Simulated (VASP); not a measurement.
# Mo in VASP: single point with LDA

Aim: the single point of Mo with LDA.

All numbers are computed with VASP 6.6.1; they aren't measurements. Logs are shortened: lines on timing, memory, paths and dates and some standing lists are left out, and cuts for length are marked.

### 1 The cell of the first run

The cell holds a slab with vacuum, 4 atoms: a = 3.200 Å, b = 3.200 Å, c = 25.542 Å, α = 90.00°, β = 90.00°, γ = 90.00°.

### 2 Single point, LDA

The input, INCAR:

```
SYSTEM = Mo
  ALGO = Normal
  DIPOL = 0.5 0.5 0.663
  EDIFF = 1E-6
  ENCUT = 400
  GGA_COMPAT = .FALSE.
  IDIPOL = 3
  ISIF = 2
  ISMEAR = 1
  LASPH = .TRUE.
  LCHARG = .FALSE.
  LDIPOL = .TRUE.
  LREAL = .FALSE.
  LWAVE = .FALSE.
  NBANDS = 36
  NELM = 120
  NELMDL = -8
  PREC = Accurate
  SIGMA = 0.1
```

The input, KPOINTS:

```
k-points
0
G
  10 10 1
  0 0 0
```

The input, POSCAR:

```
Mo
1.0
    3.1998125848      0.0000000000      0.0000000000
    0.0000000000      3.1998125848      0.0000000000
    0.0000000000      0.0000000000     25.5415243849
Mo
4
Direct
    0.0000000000      0.0000000000      0.5775679066
    0.5000000000      0.5000000000      0.6315054972
    1.0000000000      0.0000000000      0.6964071316
    0.5000000000      0.5000000000      0.7457305841
```

Potentials or basis: VASP PAW LDA potentials, release 64 (Mo_sv).

Started as:

```sh
$ cat potpaw_LDA.64/Mo_sv/POTCAR > POTCAR
$ mpirun -np 1 vasp_std > vasp.out
```

OUTCAR:

```text
SYSTEM = Mo
   EDIFF = 1E-6
   ENCUT = 400
   ISIF = 2
   ISMEAR = 1
   LASPH = .TRUE.
   LREAL = .FALSE.
   NELM = 120
   NELMDL = -8
   PREC = Accurate

 ion  position               nearest neighbor table
   1  0.000  0.000  0.578-   2 2.65   2 2.65   2 2.65   2 2.65   3 3.04
   2  0.500  0.500  0.632-   1 2.65   1 2.65   1 2.65   1 2.65   3 2.80   3 2.80   3 2.80   3 2.80
                             4 2.92
   3  0.000  0.000  0.696-   4 2.59   4 2.59   4 2.59   4 2.59   2 2.80   2 2.80   2 2.80   2 2.80
                             1 3.04
   4  0.500  0.500  0.746-   3 2.59   3 2.59   3 2.59   3 2.59   2 2.92

  LATTYP: Found a simple tetragonal cell.
 ALAT       =     3.1998125848
 C/A-ratio  =     7.9821938654

  Lattice vectors:

 A1 = (   3.1998125848,   0.0000000000,   0.0000000000)
 A2 = (   0.0000000000,   3.1998125848,   0.0000000000)
 A3 = (   0.0000000000,   0.0000000000,  25.5415243849)

Analysis of symmetry for initial positions (statically):
=====================================================================
 Subroutine PRICEL returns:
 Original cell was already a primitive cell.

 Routine SETGRP: Setting up the symmetry group for a
 simple tetragonal supercell.

 Subroutine GETGRP returns: Found  8 space group operations
 (whereof  8 operations were pure point group operations)
 out of a pool of 16 trial point group operations.

The static configuration has the point symmetry C_4v.

Analysis of symmetry for dynamics (positions and initial velocities):
=====================================================================
 Subroutine PRICEL returns:
 Original cell was already a primitive cell.

 Routine SETGRP: Setting up the symmetry group for a
 simple tetragonal supercell.

 Subroutine GETGRP returns: Found  8 space group operations
 (whereof  8 operations were pure point group operations)
 out of a pool of 16 trial point group operations.

The dynamic configuration has the point symmetry C_4v.

 Subroutine INISYM returns: Found  8 space group operations
 (whereof  8 operations are pure point group operations),
 and found     1 'primitive' translations

----------------------------------------------------------------------------------------

                                     Primitive cell

  volume of cell :     261.5146

  direct lattice vectors                    reciprocal lattice vectors
     3.199812585  0.000000000  0.000000000     0.312518303  0.000000000  0.000000000
     0.000000000  3.199812585  0.000000000     0.000000000  0.312518303  0.000000000
     0.000000000  0.000000000 25.541524385     0.000000000  0.000000000  0.039151931

  length of vectors
     3.199812585  3.199812585 25.541524385     0.312518303  0.312518303  0.039151931

  position of ions in fractional coordinates (direct lattice)
     0.000000000  0.000000000  0.577567907
     0.500000000  0.500000000  0.631505497
     0.000000000  0.000000000  0.696407132
     0.500000000  0.500000000  0.745730584

  ion indices of the primitive-cell ions
   primitive index   ion index
                 1           1
                 2           2
                 3           3
                 4           4

----------------------------------------------------------------------------------------

 KPOINTS: k-points

Automatic generation of k-mesh.
 Grid dimensions read from file:
 generate k-points for:   10   10    1

 Generating k-lattice:

  Cartesian coordinates                     Fractional coordinates (reciprocal lattice)
     0.031251830  0.000000000  0.000000000     0.100000000  0.000000000  0.000000000
     0.000000000  0.031251830  0.000000000     0.000000000  0.100000000  0.000000000
     0.000000000  0.000000000  0.039151931     0.000000000  0.000000000  1.000000000

  Length of vectors
     0.031251830  0.031251830  0.039151931

  Shift w.r.t. Gamma in fractional coordinates (k-lattice)
     0.000000000  0.000000000  0.000000000

 Subroutine IBZKPT returns following result:
 ===========================================

 Found     21 irreducible k-points:

 Following reciprocal coordinates:
            Coordinates               Weight
  0.000000  0.000000  0.000000      1.000000
  0.100000  0.000000  0.000000      4.000000
  0.200000  0.000000  0.000000      4.000000
  0.300000  0.000000  0.000000      4.000000
  0.400000  0.000000  0.000000      4.000000
  0.500000  0.000000  0.000000      2.000000
[... 13 lines left out ...]
  0.500000  0.400000  0.000000      4.000000
  0.500000  0.500000  0.000000      1.000000
   k-points           NKPTS =     21   k-points in BZ     NKDIM =     21   number of bands    NBANDS=     36
   number of dos      NEDOS =    301   number of ions     NIONS =      4
   total plane-waves  NPLWV =  96768
   dimension x,y,z NGX =    24 NGY =   24 NGZ =  168
   dimension x,y,z NGXF=    48 NGYF=   48 NGZF=  336
   ions per type =               4
   NGX,Y,Z   is equivalent  to a cutoff of  12.47, 12.47, 10.93 a.u.
   NGXF,Y,Z  is equivalent  to a cutoff of  24.94, 24.94, 21.87 a.u.
 SYSTEM =  Mo
   PREC   = accura    normal or accurate (medium, high low for compatibility)
   ISTART =      0    job   : 0-new  1-cont  2-samecut
   ICHARG =      2    charge: 1-file 2-atom 10-const
   ISPIN  =      1    spin polarized calculation?
   LNONCOLLINEAR =      F non collinear calculations
   LSORBIT =      F    spin-orbit coupling
   LASPH  =      T    aspherical Exc in radial PAW
   ENCUT  =  400.0 eV  29.40 Ry    5.42 a.u.   5.22  5.22 41.65*2*pi/ulx,y,z
   NELM   =    120;   NELMIN=  2; NELMDL= -8     # of ELM steps
   EDIFF  = 0.1E-05   stopping-criterion for ELM
   LREAL  =      F    real-space projection
   EDIFFG = 0.1E-04   stopping-criterion for IOM
   NSW    =      0    number of steps for IOM
   IBRION =     -1    ionic relax: 0-MD 1-quasi-New 2-CG
   NFREE  =      0    steps in history (QN), initial steepest desc. (CG)
   ISIF   =      2    stress and relaxation
   ISYM   =      2    0-nonsym 1-usesym 2-fastsym
   POTIM  = 0.5000    time-step for ionic-motion
   TEBEG  =    0.0;   TEEND  =   0.0 temperature during run
   PSTRESS=    0.0 pullay stress
   NELECT =      56.0000    total number of electrons
   NUPDOWN=      -1.0000    fix difference up-down
   EMIN   =  10.00;   EMAX   =-10.00  energy-range for DOS
   EFERMI =   0.00;   METHOD = LEGACY
   ISMEAR =     1;   SIGMA  =   0.10  broadening in eV -4-tet -1-fermi 0-gaus
   EFERMI_NEDOS =   21; number of points for ismear=-14 and -15
   IALGO  =     38    algorithm
   IMIX   =      4    mixing-type and parameters
     AMIX     =   0.40;   BMIX     =  1.00
     AMIX_MAG =   1.60;   BMIX_MAG =  1.00
  volume/ion in A,a.u.               =      65.38       441.20
  Fermi-wavevector in a.u.,A,eV,Ry     =   0.979427  1.850849 13.051767  0.959278
  Thomas-Fermi vector in A             =   2.110280
   LORBIT       =      0    0 simple, 1 ext, 2 COOP (PROOUT), +10 PAW based schemes
   GGA     = CA    functional components
   LHFCALC =     F    Hartree Fock is set to
   AEXX    =    0.0000 exact exchange contribution
   IVDW    =     0    specifies the selected vdW correction
   LEPSILON=     F    determine dielectric tensor
   LRPA    =     F    only Hartree local field effects (RPA)
 non-spin polarized calculation
 Methfessel and Paxton  Order N= 1 SIGMA  =   0.10
  energy-cutoff  :      400.00
  volume of cell :      261.51
 maximum number of plane-waves:      4795
 NGX is ok and might be reduce to    24

 dipolmoment           0.000000      0.000000     -0.001913 electrons x Angstroem

 number of electron      56.0000011 magnetization

 dipolmoment           0.000000      0.000000      0.007116 electrons x Angstroem

 Free energy of the ion-electron system (eV)
  ---------------------------------------------------
  ext. energy  EPLUGINS =         0.00000000
  ---------------------------------------------------
  free energy    TOTEN  =       -43.76966548 eV

  energy without entropy =      -43.76777496  energy(sigma->0) =      -43.76903530

 E-fermi :  -0.2123     XC(G=0):  -4.1586

 val. band max:       -0.2261949440   @ k =   0.3000   0.3000   0.0000
 cond. band min:      -0.2035573406   @ k =   0.5000   0.1000   0.0000
 fundamental gap:      0.0226376033
 Fermi energy:        -0.2122617180

 k-point     1 :       0.0000    0.0000    0.0000
  band No.  band energies     occupation
      1     -60.7763      2.00000
      2     -60.6247      2.00000
      3     -60.2999      2.00000
      4     -60.1955      2.00000
      5     -35.2403      2.00000
      6     -35.2403      2.00000
[... 28 lines left out ...]
     35       1.9120      0.00000
     36       2.5886      0.00000

 k-point     2 :       0.1000    0.0000    0.0000
  band No.  band energies     occupation
      1     -60.7648      2.00000
      2     -60.6184      2.00000
      3     -60.3047      2.00000
      4     -60.2025      2.00000
      5     -35.2902      2.00000
      6     -35.2158      2.00000
[... 28 lines left out ...]
     35       1.8384      0.00000
     36       2.1350      0.00000

 k-point     3 :       0.2000    0.0000    0.0000
  band No.  band energies     occupation
      1     -60.7325      2.00000
      2     -60.6019      2.00000
      3     -60.3186      2.00000
      4     -60.2219      2.00000
      5     -35.3859      2.00000
      6     -35.3149      2.00000
[... 28 lines left out ...]
     35       2.0596      0.00000
     36       2.0917      0.00000

 k-point     4 :       0.3000    0.0000    0.0000
  band No.  band energies     occupation
      1     -60.6852      2.00000
      2     -60.5824      2.00000
      3     -60.3391      2.00000
      4     -60.2490      2.00000
      5     -35.4795      2.00000
      6     -35.4265      2.00000
[... 28 lines left out ...]
     35       2.0296      0.00000
     36       2.3384      0.00000

 k-point     5 :       0.4000    0.0000    0.0000
  band No.  band energies     occupation
      1     -60.6332      2.00000
      2     -60.5735      2.00000
      3     -60.3590      2.00000
      4     -60.2745      2.00000
      5     -35.5434      2.00000
      6     -35.5023      2.00000
[... 538 lines left out ...]
 k-point    19 :       0.4000    0.4000    0.0000
  band No.  band energies     occupation
      1     -60.5869      2.00000
      2     -60.5662      2.00000
      3     -60.3520      2.00000
      4     -60.2693      2.00000
      5     -35.6046      2.00000
      6     -35.5500      2.00000
[... 28 lines left out ...]
     35       2.1489      0.00000
     36       2.4464      0.00000

 k-point    20 :       0.5000    0.4000    0.0000
  band No.  band energies     occupation
      1     -60.5777      2.00000
      2     -60.5696      2.00000
      3     -60.3513      2.00000
      4     -60.2688      2.00000
      5     -35.6138      2.00000
      6     -35.6042      2.00000
[... 28 lines left out ...]
     35       2.4343      0.00000
     36       2.4605      0.00000

 k-point    21 :       0.5000    0.5000    0.0000
  band No.  band energies     occupation
      1     -60.5760      2.00000
      2     -60.5678      2.00000
      3     -60.3496      2.00000
      4     -60.2671      2.00000
      5     -35.6418      2.00000
      6     -35.6418      2.00000
[... 28 lines left out ...]
     35       2.5221      0.00000
     36       2.5226      0.00000

------------------------ aborting loop because EDIFF is reached ----------------------------------------

 vacuum level on the upper side and lower side of the slab       (xc-potential included)         0.054        -0.069

  FORCE on cell =-STRESS in cart. coord.  units (eV):
  Direction    XX          YY          ZZ          XY          YZ          ZX
  --------------------------------------------------------------------------------------
  -------------------------------------------------------------------------------------
  Total       -8.2800639     -8.2800639     -2.0657379      0.0000000      0.0000000      0.0000000
  in kB      -50.7280736    -50.7280736    -12.6558084      0.0000000      0.0000000      0.0000000
  external PRESSURE =     -38.0373186 kB  Pullay stress =       0.0000000 kB

 VOLUME and BASIS-vectors are now :
 -----------------------------------------------------------------------------
  energy-cutoff  :      400.00
  volume of cell :      261.51
      direct lattice vectors                 reciprocal lattice vectors
     3.199812585  0.000000000  0.000000000     0.312518303  0.000000000  0.000000000
     0.000000000  3.199812585  0.000000000     0.000000000  0.312518303  0.000000000
     0.000000000  0.000000000 25.541524385     0.000000000  0.000000000  0.039151931

 POSITION                                       TOTAL-FORCE (eV/Angst)
 -----------------------------------------------------------------------------------
      0.00000      0.00000     14.75196         0.000000     -0.000000      1.199559
      1.59991      1.59991     16.12961         0.000000     -0.000000     -1.127402
      0.00000      0.00000     17.78730         0.000000     -0.000000     -0.085900
      1.59991      1.59991     19.04710         0.000000      0.000000      0.013743
 -----------------------------------------------------------------------------------
    total drift:                                0.000000     -0.000000     -0.000058

  FREE ENERGIE OF THE ION-ELECTRON SYSTEM (eV)
  ---------------------------------------------------
  free  energy   TOTEN  =       -43.7696654756 eV

  energy  without entropy=      -43.7677749602  energy(sigma->0) =      -43.76903530

 vacuum level on the upper side and lower side of the slab         4.033         3.907
```

It took 3.6 min on 1 thread of Intel Xeon (Emerald Rapids), shared host; peak memory 0.28 GiB.

Results:

* Free energy: -43.7697 eV
* Largest force: 1.200 eV/Å
* Band gap on the k mesh: zero (bands 28 and 29 overlap by 1.54 eV)

Forces on the atoms (eV/Å):
```
Mo   0.000  0.000  1.200
Mo   0.000  0.000 -1.127
Mo   0.000  0.000 -0.086
Mo   0.000  0.000  0.014
```

The gap in the log of VASP goes by the Fermi energy; the results here count the filled bands.